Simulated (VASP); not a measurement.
# Bi2Te3 (R-3m) in VASP: notebook, part 2 of 2

VASP 6.6.1. The steps go on from the part before.

**5. Single point, revPBE+D3(BJ)**

This run uses another cell than the first one, of 31.84 Å³/atom.

The input, INCAR:

```
PREC = Accurate
ENCUT = 520
EDIFF = 1E-6
ISMEAR = -1
SIGMA = 0.05
LREAL = F
LASPH = T
NELM = 100
ALGO = Normal
ISIF = 2
LWAVE = F
LCHARG = T
GGA = RE
IVDW = 12
LELF = T
LVHAR = T
NBANDS = 32
```

The input, KPOINTS:

```
Automatic mesh
0
Gamma
  7 7 7
```

The input, POSCAR:

```
Bi2Te3
1.0
    2.1482323364      1.2402825177      9.9581458525
   -2.1482323364      1.2402825177      9.9581458525
    0.0000000000     -2.4805650355      9.9581458525
Bi Te
2 3
Direct
    0.6000000000      0.6000000000      0.6000000000
    0.4000000000      0.4000000000      0.4000000000
    0.7905000000      0.7905000000      0.7905000000
    0.2095000000      0.2095000000      0.2095000000
    0.0000000000      0.0000000000      0.0000000000
```

Potentials or basis: VASP PAW PBE potentials, release 64 (Bi_d, Te).

Run with:

```
> cat potpaw_PBE.64/Bi_d/POTCAR potpaw_PBE.64/Te/POTCAR > POTCAR
> mpirun -np 1 vasp_std > vasp.out
```

OUTCAR:

```text
PREC = Accurate
   ENCUT = 520
   EDIFF = 1E-6
   ISMEAR = -1
   LREAL = F
   LASPH = T
   NELM = 100
   ISIF = 2
   GGA = RE
   IVDW = 12
 IVDW          = 12

 ion  position               nearest neighbor table
   1  0.600  0.600  0.600-   4 3.01   4 3.01   4 3.01   5 3.18   5 3.18   5 3.18
   2  0.400  0.400  0.400-   3 3.01   3 3.01   3 3.01   5 3.18   5 3.18   5 3.18
   3  0.791  0.791  0.791-   2 3.01   2 3.01   2 3.01   4 3.56   4 3.56   4 3.56
   4  0.209  0.209  0.209-   1 3.01   1 3.01   1 3.01   3 3.56   3 3.56   3 3.56
   5  0.000  0.000  0.000-   1 3.18   1 3.18   2 3.18   2 3.18   1 3.18   2 3.18

  LATTYP: Found a trigonal (rhomboedric) cell.
 ALAT       =    10.2624495962
 COS(alpha) =     0.9123624111

  Lattice vectors:

 A1 = (   2.1482323364,   1.2402825177,   9.9581458525)
 A2 = (  -2.1482323364,   1.2402825177,   9.9581458525)
 A3 = (   0.0000000000,  -2.4805650355,   9.9581458525)

Analysis of symmetry for initial positions (statically):
=====================================================================
 Subroutine PRICEL returns:
 Original cell was already a primitive cell.

 Routine SETGRP: Setting up the symmetry group for a
 trigonal (rhombohedral) supercell.

 Subroutine GETGRP returns: Found 12 space group operations
 (whereof 12 operations were pure point group operations)
 out of a pool of 12 trial point group operations.

The static configuration has the point symmetry D_3d.

Analysis of symmetry for dynamics (positions and initial velocities):
=====================================================================
 Subroutine PRICEL returns:
 Original cell was already a primitive cell.

 Routine SETGRP: Setting up the symmetry group for a
 trigonal (rhombohedral) supercell.

 Subroutine GETGRP returns: Found 12 space group operations
 (whereof 12 operations were pure point group operations)
 out of a pool of 12 trial point group operations.

The dynamic configuration has the point symmetry D_3d.

 Subroutine INISYM returns: Found 12 space group operations
 (whereof 12 operations are pure point group operations),
 and found     1 'primitive' translations

----------------------------------------------------------------------------------------

                                     Primitive cell

  volume of cell :     159.1958

  direct lattice vectors                    reciprocal lattice vectors
     2.148232336  1.240282518  9.958145852     0.232749499  0.134377986  0.033473434
    -2.148232336  1.240282518  9.958145852    -0.232749499  0.134377986  0.033473434
     0.000000000 -2.480565036  9.958145852     0.000000000 -0.268755972  0.033473434

  length of vectors
    10.262449596 10.262449596 10.262449596     0.270832500  0.270832500  0.270832500

  position of ions in fractional coordinates (direct lattice)
     0.600000000  0.600000000  0.600000000
     0.400000000  0.400000000  0.400000000
     0.790500000  0.790500000  0.790500000
     0.209500000  0.209500000  0.209500000
     0.000000000  0.000000000  0.000000000

  ion indices of the primitive-cell ions
   primitive index   ion index
                 1           1
                 2           2
                 3           3
[... 26 lines left out ...]

 Found     44 irreducible k-points:

 Following reciprocal coordinates:
            Coordinates               Weight
  0.000000  0.000000  0.000000      1.000000
  0.142857  0.000000  0.000000      6.000000
  0.285714 -0.000000  0.000000      6.000000
  0.428571 -0.000000  0.000000      6.000000
  0.142857  0.142857  0.000000      6.000000
  0.285714  0.142857  0.000000     12.000000
[... 16 lines left out ...]
  0.285714  0.285714  0.142857      6.000000
  0.428571  0.285714  0.142857     12.000000
 [... further k-points ...]
   k-points           NKPTS =     44   k-points in BZ     NKDIM =     44   number of bands    NBANDS=     32
   number of dos      NEDOS =    301   number of ions     NIONS =      5
   total plane-waves  NPLWV = 512000
   dimension x,y,z NGX =    80 NGY =   80 NGZ =   80
   dimension x,y,z NGXF=   160 NGYF=  160 NGZF=  160
   ions per type =               2   3
   NGX,Y,Z   is equivalent  to a cutoff of  12.96, 12.96, 12.96 a.u.
   NGXF,Y,Z  is equivalent  to a cutoff of  25.92, 25.92, 25.92 a.u.
 SYSTEM =  unknown system
   PREC   = accura    normal or accurate (medium, high low for compatibility)
   ISTART =      0    job   : 0-new  1-cont  2-samecut
   ICHARG =      2    charge: 1-file 2-atom 10-const
   ISPIN  =      1    spin polarized calculation?
   LNONCOLLINEAR =      F non collinear calculations
   LSORBIT =      F    spin-orbit coupling
   LASPH  =      T    aspherical Exc in radial PAW
   ENCUT  =  520.0 eV  38.22 Ry    6.18 a.u.  19.08 19.08 19.08*2*pi/ulx,y,z
   NELM   =    100;   NELMIN=  2; NELMDL= -5     # of ELM steps
   EDIFF  = 0.1E-05   stopping-criterion for ELM
   LREAL  =      F    real-space projection
   EDIFFG = 0.1E-04   stopping-criterion for IOM
   NSW    =      0    number of steps for IOM
   IBRION =     -1    ionic relax: 0-MD 1-quasi-New 2-CG
   NFREE  =      0    steps in history (QN), initial steepest desc. (CG)
   ISIF   =      2    stress and relaxation
   ISYM   =      2    0-nonsym 1-usesym 2-fastsym
   POTIM  = 0.5000    time-step for ionic-motion
   TEBEG  =    0.0;   TEEND  =   0.0 temperature during run
   PSTRESS=    0.0 pullay stress
   NELECT =      48.0000    total number of electrons
   NUPDOWN=      -1.0000    fix difference up-down
   EMIN   =  10.00;   EMAX   =-10.00  energy-range for DOS
   EFERMI =   0.00;   METHOD = LEGACY
   ISMEAR =    -1;   SIGMA  =   0.05  broadening in eV -4-tet -1-fermi 0-gaus
   EFERMI_NEDOS =   21; number of points for ismear=-14 and -15
   IALGO  =     38    algorithm
   IMIX   =      4    mixing-type and parameters
     AMIX     =   0.40;   BMIX     =  1.00
     AMIX_MAG =   1.60;   BMIX_MAG =  1.00
  volume/ion in A,a.u.               =      31.84       214.86
  Fermi-wavevector in a.u.,A,eV,Ry     =   1.097770  2.074485 16.396368  1.205099
  Thomas-Fermi vector in A             =   2.234136
   LORBIT       =      0    0 simple, 1 ext, 2 COOP (PROOUT), +10 PAW based schemes
   GGA     = RE    functional components
   LHFCALC =     F    Hartree Fock is set to
   AEXX    =    0.0000 exact exchange contribution
   IVDW    =    12    specifies the selected vdW correction
   LEPSILON=     F    determine dielectric tensor
   LRPA    =     F    only Hartree local field effects (RPA)
 non-spin polarized calculation
  energy-cutoff  :      520.00
  volume of cell :      159.20
 maximum number of plane-waves:      4310
 NGX is ok and might be reduce to    80

 number of electron      48.0000003 magnetization

 Free energy of the ion-electron system (eV)
  ---------------------------------------------------
  ext. energy  EPLUGINS =         0.00000000
  ---------------------------------------------------
  free energy    TOTEN  =       -16.43179751 eV

  energy without entropy =      -16.43160884  energy(sigma->0) =      -16.43170317

 E-fermi :   7.3061     XC(G=0):  -9.5318

 val. band max:        7.1695094830   @ k =   0.0000   0.0000   0.0000
 cond. band min:       7.4415512682   @ k =   0.0000   0.0000   0.0000
 fundamental gap:      0.2720417852
 Fermi energy:         7.3060536709

 k-point     1 :       0.0000    0.0000    0.0000
  band No.  band energies     occupation
      1     -16.2349      2.00000
      2     -16.2349      2.00000
      3     -16.2328      2.00000
      4     -16.2328      2.00000
      5     -16.2232      2.00000
      6     -16.2214      2.00000
[... 829 lines left out ...]
     31      11.3864      0.00000
     32      11.4516      0.00000

 [... further k-points ...]

------------------------ aborting loop because EDIFF is reached ----------------------------------------

 Edisp (eV)   -4.46587

 E8    (eV) :    -3.2431

  FORCE on cell =-STRESS in cart. coord.  units (eV):
  Direction    XX          YY          ZZ          XY          YZ          ZX
  --------------------------------------------------------------------------------------
  -------------------------------------------------------------------------------------
  Total       2.20669     2.20669     2.23777     0.00000    -0.00000     0.00000
  in kB      22.20860    22.20860    22.52136     0.00000    -0.00000     0.00000
  external pressure =       22.31 kB  Pullay stress =        0.00 kB

 VOLUME and BASIS-vectors are now :
 -----------------------------------------------------------------------------
  energy-cutoff  :      520.00
  volume of cell :      159.20
      direct lattice vectors                 reciprocal lattice vectors
     2.148232336  1.240282518  9.958145852     0.232749499  0.134377986  0.033473434
    -2.148232336  1.240282518  9.958145852    -0.232749499  0.134377986  0.033473434
     0.000000000 -2.480565036  9.958145852     0.000000000 -0.268755972  0.033473434

 POSITION                                       TOTAL-FORCE (eV/Angst)
 -----------------------------------------------------------------------------------
      0.00000     -0.00000     17.92466         0.000000     -0.000000      0.150071
      0.00000     -0.00000     11.94978         0.000000      0.000000     -0.150071
      0.00000     -0.00000     23.61574         0.000000     -0.000000      0.394725
      0.00000     -0.00000      6.25869         0.000000      0.000000     -0.394725
      0.00000      0.00000      0.00000         0.000000      0.000000      0.000000
 -----------------------------------------------------------------------------------
    total drift:                               -0.000000     -0.000000     -0.000000

  FREE ENERGIE OF THE ION-ELECTRON SYSTEM (eV)
  ---------------------------------------------------
  free  energy   TOTEN  =       -20.8976646097 eV

  energy  without entropy=      -20.8974759475  energy(sigma->0) =      -20.89757028
```

OSZICAR:

```text
N       E                     dE             d eps       ncg     rms          rms(c)
DAV:   1     0.443448747549E+03    0.44345E+03   -0.21809E+04  2816   0.147E+03
DAV:   2     0.313098827752E+02   -0.41214E+03   -0.39526E+03  2912   0.388E+02
DAV:   3    -0.146151035606E+02   -0.45925E+02   -0.43828E+02  3656   0.139E+02
DAV:   4    -0.165458768353E+02   -0.19308E+01   -0.19212E+01  3264   0.301E+01
DAV:   5    -0.166362871266E+02   -0.90410E-01   -0.90401E-01  4112   0.660E+00    0.864E+00
DAV:   6    -0.164170651903E+02    0.21922E+00   -0.29579E-01  3792   0.418E+00    0.618E+00
DAV:   7    -0.164333848658E+02   -0.16320E-01   -0.24123E-01  3616   0.220E+00    0.918E-01
DAV:   8    -0.164313921628E+02    0.19927E-02   -0.33865E-02  3184   0.110E+00    0.655E-01
DAV:   9    -0.164312313936E+02    0.16077E-03   -0.38011E-03  3344   0.384E-01    0.430E-01
DAV:  10    -0.164317368315E+02   -0.50544E-03   -0.10560E-03  3160   0.163E-01    0.984E-02
DAV:  11    -0.164317750573E+02   -0.38226E-04   -0.79173E-05  3624   0.586E-02    0.404E-02
DAV:  12    -0.164317941985E+02   -0.19141E-04   -0.37512E-05  2920   0.271E-02    0.283E-02
DAV:  13    -0.164317966180E+02   -0.24195E-05   -0.12825E-05  2736   0.184E-02    0.102E-02
DAV:  14    -0.164317976237E+02   -0.10057E-05   -0.11374E-06  2352   0.633E-03    0.181E-03
DAV:  15    -0.164317975059E+02    0.11780E-06   -0.74929E-07  1944   0.469E-03
   1 F= -.20897665E+02 E0= -.20897570E+02  d E =-.188662E-03
```

stdout:

```text
POSCAR found type information on POSCAR BiTe
 POSCAR found :  2 types and       5 ions
 scaLAPACK will be used
 -----------------------------------------------------------------------------
|                                                                             |
|                                                                             |
|     You enforced a specific xc type in the INCAR file but a different       |
|     I HOPE YOU KNOW WHAT YOU ARE DOING!                                     |
|                                                                             |
 -----------------------------------------------------------------------------

 LDA part: xc-table for (Slater+PW92), standard interpolation
 POSCAR, INCAR and KPOINTS ok, starting setup
 FFT: planning ... GRIDC
 FFT: planning ... GRID_SOFT
 FFT: planning ... GRID
 WAVECAR not read
 entering main loop
```

Run time: 20 min. Hardware: 1 thread of AMD EPYC 7R13 (Zen 3), shared host; peak memory 0.94 GiB.

What came out:

| Quantity | Value |
| --- | --- |
| Free energy | -20.8977 eV |
| Pressure | 2.2 GPa |
| Largest force | 0.395 eV/Å |
| Band gap on the k mesh | 0.27 eV |
| Dispersion energy per atom | -0.893 eV |

Forces on the atoms (eV/Å):
```
Bi   0.000  0.000  0.150
Bi   0.000  0.000 -0.150
Te   0.000  0.000  0.395
Te   0.000  0.000 -0.395
Te   0.000  0.000  0.000
```

Levels at points of the mesh, in eV from the valence-band top:
```csv
k point,band 21,band 22,band 23,band 24,band 25,band 26,band 27,band 28
"(0.00, 0.00, 0.00)",-1.94,-1.05,-1.05,0.00,0.27,0.53,0.53,1.92
```

Caveat: the PAW data sets were made with another functional, which shifts forces and pressure a little; spin-orbit coupling is left out, which moves the levels of the heavy elements. A k mesh can miss the band edges.

**6. Single point, PBE+D4**

This run uses another cell than the first one, of 32.52 Å³/atom.

The input, INCAR:

```
SYSTEM = Bi2Te3
ALGO = Normal ; EDIFF = 1E-6
ENCUT = 520 ; GGA = PE
ISIF = 2 ; ISMEAR = -1
IVDW = 13 ; LASPH = .TRUE.
LCHARG = .TRUE. ; LELF = .TRUE.
LREAL = .FALSE. ; LVHAR = .TRUE.
LWAVE = .FALSE. ; NBANDS = 32
NELM = 80 ; PREC = Accurate
SIGMA = 0.05
```

The input, KPOINTS:

```
k-points
0
G
  7 7 7
  0 0 0
```

Changes to POSCAR since step 5:

```diff
@@ -2,5 +2,5 @@
 1.0
-    2.1482323364      1.2402825177      9.9581458525
-   -2.1482323364      1.2402825177      9.9581458525
-    0.0000000000     -2.4805650355      9.9581458525
+    2.1633612316      1.2490171894     10.0282759508
+   -2.1633612316      1.2490171894     10.0282759508
+    0.0000000000     -2.4980343789     10.0282759508
 Bi Te
```

Potentials or basis: VASP PAW PBE potentials, release 64 (Bi_d, Te).

Run with:

```
> cat potpaw_PBE.64/Bi_d/POTCAR potpaw_PBE.64/Te/POTCAR > POTCAR
> mpirun -np 1 vasp_std > vasp.out
```

It took 18 min on 1 thread of AMD EPYC 7R13 (Zen 3), shared host; peak memory 0.97 GiB.

The run converged. Its results:

```yaml
Free_energy: -20.7600 eV
Pressure: 1.9 GPa
Largest_force: 0.230 eV/Å
Band_gap_on_the_k_mesh: 0.25 eV
Dispersion_energy_per_atom: -0.511 eV
```

Forces in eV/Å, atoms in the order of the input:
```
Bi   0.000  0.000  0.084
Bi   0.000  0.000 -0.084
Te   0.000  0.000  0.230
Te   0.000  0.000 -0.230
Te   0.000  0.000  0.000
```

Levels at points of the mesh, in eV from the valence-band top:
```csv
k point,band 21,band 22,band 23,band 24,band 25,band 26,band 27,band 28
"(0.00, 0.00, 0.00)",-1.86,-0.98,-0.98,0.00,0.25,0.57,0.57,1.93
```

Caveat: spin-orbit coupling is left out, which moves the levels of the heavy elements. A k mesh can miss the band edges.

**7. The runs side by side**

```tsv
level	potentials or basis	cell	gap on the mesh (eV)	pressure (GPa)	largest force (eV/Å)
LDA	VASP PAW LDA potentials, release 64 (Bi_d, Te)	a = 10.269 Å, angles 24.5°, 5 atoms, atomic positions A	0.14	0.1	0.04
PBE	VASP PAW PBE potentials, release 64 (Bi_d, Te)	a = 10.406 Å, angles 24.2°, 5 atoms, atomic positions B	0.27	3.0	0.10
PBE+D4	VASP PAW PBE potentials, release 64 (Bi_d, Te)	a = 10.262 Å, angles 24.2°, 5 atoms, atomic positions B	0.24	3.3	0.38
revPBE+D3(BJ)	VASP PAW PBE potentials, release 64 (Bi_d, Te)	a = 10.262 Å, angles 24.2°, 5 atoms, atomic positions B	0.27	2.2	0.39
PBE+D4	VASP PAW PBE potentials, release 64 (Bi_d, Te)	a = 10.335 Å, angles 24.2°, 5 atoms, atomic positions B	0.25	1.9	0.23
```

Alike in all rows: task single point; no spin polarisation; k mesh 7 × 7 × 7; cutoff (eV) 520; smearing fermi-dirac 0.05 eV.

Caveats: spin-orbit coupling is left out, which moves the levels of the heavy elements; the cell stands under pressure (at least some runs); the PAW data sets were made with another functional, which shifts forces and pressure a little (at least some runs).

Total energies depend on the potentials used, so only differences within one code and one set of settings carry meaning.

**8. Against experiment**

Step 2. Against the measured gap of Bi2Te3, 0.17 eV (quoted in “Vacancy and Antisite-Induced Ferromagnetism in Liquid-Phase Exfoliated Bi2Te3”, 2024, arxiv:2412.10539), the calculated 0.14 eV is off by -0.03 eV. Spin-orbit coupling on Bi, Te is left out. The value is that of LDA on a finite k mesh, which can miss the band edges, without temperature or zero-point motion. Semilocal functionals fall short of measured gaps as a rule.
